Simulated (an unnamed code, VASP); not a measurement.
## Si16O33: VASP beside the unnamed code

```
Si O
1.0
   -11.10320    0.00000    0.00000
     0.00000   -7.89890    0.00000
    -3.77162    0.00000    9.21200
Si O
16 33
Direct
  0.37000 0.37509 0.40447
  0.65886 0.40935 0.32410
  0.64412 0.62949 0.08018
  0.34579 0.60874 0.16690
  0.36612 0.36041 0.90922
  0.65493 0.41212 0.82247
  0.63632 0.63377 0.58281
  0.34804 0.59020 0.66840
  0.84589 0.91273 0.42370
  0.13317 0.86455 0.33897
  0.15784 0.08026 0.07279
  0.86876 0.12848 0.16446
  0.85045 0.91302 0.91724
  0.13965 0.87286 0.82431
  0.15697 0.09960 0.57291
  0.86795 0.13687 0.66207
  0.02038 0.17992 0.11965
  0.98206 0.81364 0.38339
  0.67060 0.57227 0.22118
  0.32485 0.50745 0.03207
  0.35391 0.43731 0.25977
  0.67150 0.47603 0.47125
  0.21844 0.69731 0.28526
  0.27685 0.20111 0.98192
  0.01764 0.19483 0.61993
  0.98939 0.81828 0.86710
  0.65987 0.57791 0.72649
  0.33650 0.52808 0.52056
  0.33946 0.42753 0.77070
  0.66719 0.47158 0.97142
  0.23038 0.71587 0.74970
  0.27447 0.21969 0.47904
  0.49239 0.68900 0.13903
  0.52022 0.31585 0.36390
  0.17541 0.01175 0.21648
  0.84586 0.07286 0.02019
  0.83199 0.97056 0.27526
  0.15491 0.93391 0.47981
  0.77752 0.28545 0.24012
  0.73553 0.78447 0.00200
  0.48549 0.68648 0.62967
  0.51811 0.31342 0.86094
  0.17566 0.03606 0.71823
  0.84535 0.07910 0.51817
  0.83127 0.97988 0.77407
  0.15892 0.92008 0.97226
  0.77455 0.29257 0.73513
  0.72607 0.79308 0.51143
  0.36800 0.77105 0.02997
```

Alike in both runs: functional LDA; k mesh 1 × 1 × 1; occupations fermi-dirac, width 0.05 eV; collinear spin.

The unnamed code relaxed the structure, and its values are those at the end. VASP's run is a single point on that final structure, the one shown.

|  | VASP | unnamed code |
| --- | --- | --- |
| version | VASP 6.6.1 | unnamed code |
| potentials or method | VASP PAW LDA potentials, release 64 (Si, O) | scalar-relativistic, plane waves, PAW |
| plane-wave cutoff (eV) | 520 | 420 |
| valence electrons in the cell | 262 | 262 |

```tsv
	VASP	unnamed code	unnamed code less VASP
rms of the force components (eV/Å)	0.032	0.016	-0.0159
net moment per atom (μB)	0.04	0.04	0.000
size of the moment on the site where the two differ most (μB)	1.16	1.17	+0.017
```

The unnamed code warns that its potentials were made for another functional, while VASP's fit it. LDA's correlation is that of Perdew and Zunger in VASP and of Perdew and Wang (1992) in the unnamed code. Site moments also hang on the region over which each program counts them.

Cost of the runs:

|  | VASP | unnamed code |
| --- | --- | --- |
| wall time | not given | 86 s |
| run on | 1 core | 4 threads |
| processor | AMD EPYC 7R13 (Zen 3) | Arm Neoverse V2 |
| launch command | `mpirun -np 1 vasp_gam > vasp.out` | `dft run input.yaml --threads 4 --pin off --max-ram 10240MiB --backend cpu --events-out ev --progress --plain --runs-dir out` |

Each run was timed once on a host shared with other jobs, which can slow it. The unnamed code's time covers its whole relaxation, of 20 steps. The unnamed code was a development build. These times show the scale of the cost.
